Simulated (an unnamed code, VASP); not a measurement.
**Two plane-wave programs on Ni**

File INCAR:

```
SYSTEM = Ni
PREC = Accurate
ENCUT = 520
EDIFF = 1E-6
ISMEAR = 0
SIGMA = 0.03
LREAL = .False.
LASPH = .True.
NELM = 150
ALGO = Normal
ISIF = 2
LWAVE = .False.
LCHARG = .False.
ISPIN = 2
MAGMOM = 0.607
LORBIT = 11
LMAXMIX = 4
NBANDS = 15
```

Contents of KPOINTS:

```
Automatic mesh
0
Gamma
  16 16 16
  0 0 0
```

The input POSCAR:

```
Ni
1.0
    0.0000000000      1.7124646296      1.7124646296
    1.7124646296      0.0000000000      1.7124646296
    1.7124646296      1.7124646296      0.0000000000
Ni
1
Direct
    0.0000000000      0.0000000000      0.0000000000
```

Input for the unnamed code:

```yaml
crystal:
  lattice:
    - [0.0, 1.7124646296, 1.7124646296]
    - [1.7124646296, 0.0, 1.7124646296]
    - [1.7124646296, 1.7124646296, 0.0]
  atoms:
    - { symbol: Ni, position: [0.0, 0.0, 0.0], spin: 0.607 }
hamiltonian:
  xc: lda
  pseudopotentials:
    kind: paw
    paw:
      Ni: "pseudopotentials/Ni.paw"
basis:
  ecutwfc: 420
  fft_grid_basis: typed
kpoints:
  mp_grid: { grid: [16, 16, 16], shift: [0, 0, 0] }
magnetization:
  spin_polarized: true
scf:
  occupations: { method: gaussian, width: 0.03 }
  lower_state_search: "off"
output:
  stress: true
  write_density: true
  write_potential: true
  elf: true
  volumetric_format: npy
```

Alike in both runs: task single point; functional LDA; k mesh 16 × 16 × 16; occupations gaussian, width 0.03 eV; collinear spin.

|  | VASP | unnamed code |
| --- | --- | --- |
| version | VASP 6.6.1 | unnamed code |
| potentials or method | VASP PAW LDA potentials, release 64 (Ni), cutoff 520 eV | plane waves (420 eV) with PAW, scalar-relativistic |
| valence electrons in the cell | 10 | 18 |

```tsv
	VASP	unnamed code	unnamed code less VASP
pressure (GPa)	-0.7	-0.6	+0.07
net moment per atom (μB)	0.57	0.57	+0.002
size of the moment on the site where the two differ most (μB)	0.57	0.60	+0.028
```

LDA's correlation is that of Perdew and Zunger in VASP and of Perdew and Wang (1992) in the unnamed code. Site moments also hang on the region over which each program counts them. VASP's potentials hold 10 valence electrons a cell and the unnamed code's 18, so a difference there can come from the potentials and not from the codes.

Cost of the runs:

- unnamed code: 2.5 s of wall time on 2 threads of an Arm Neoverse V2, started by `dft run input.yaml --threads 2 --pin off --max-ram 5120MiB --backend cpu --events-out ev --progress --plain --runs-dir out`.

Each time is that of a single run on a shared host, so it is rough. A run may also have computed things that aren't shown. The unnamed code was a development build. These times show the scale of the cost.
